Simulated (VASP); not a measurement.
Wanted: the native input for a VASP 6.6.1 run.

| Item | Value |
| --- | --- |
| Task | electric field gradients |
| Functional | PBE |
| Potentials or basis | VASP PAW PBE potentials, release 64 (Si) |
| Cutoff | 520 eV |
| k mesh | 13 × 13 × 13 |
| Occupations | fermi-dirac, width 0.05 eV |
| Spin | no spin polarisation |
| Dipole correction | no |
| Further INCAR settings | ALGO = Normal; EDIFF = 1e-08; NBANDS = 11 |

The structure of Si lies in POSCAR:

```
Si
1.0
    0.0000000000      2.7119323916      2.7119323916
    2.7119323916      0.0000000000      2.7119323916
    2.7119323916      2.7119323916      0.0000000000
Si
2
Direct
    0.0000000000      0.0000000000      0.0000000000
    0.2500000000      0.2500000000      0.2500000000
```

The input as run:

INCAR

```
SYSTEM = Si
PREC = Accurate ; ENCUT = 520
EDIFF = 1E-8 ; ISMEAR = -1
SIGMA = 0.05 ; LREAL = .FALSE.
LASPH = .TRUE. ; NELM = 100
ALGO = Normal ; ISIF = 2
LWAVE = .FALSE. ; LCHARG = .FALSE.
GGA = PE ; LEFG = .TRUE.
NBANDS = 11
```

KPOINTS

```
Automatic mesh
0
G
  13 13 13
  0 0 0
```

Potentials or basis: VASP PAW PBE potentials, release 64 (Si).

Launch:

```sh
$ cat potpaw_PBE.64/Si/POTCAR > POTCAR
$ mpirun -np 1 vasp_std > vasp.out
```

It gave:

* Pressure: 2.3 GPa
* Band gap on the k mesh: 0.59 eV (least direct gap 2.57 eV)
* Largest electric field gradient by atom: zero within the noise of the run

Caveat: an odd mesh through Γ misses points on the zone boundary, where band edges can lie.

Run time: 26 s on 1 thread of Intel(R) Xeon(R) Platinum 8488C (Sapphire Rapids), with other jobs on the host, peak memory 0.17 GiB.
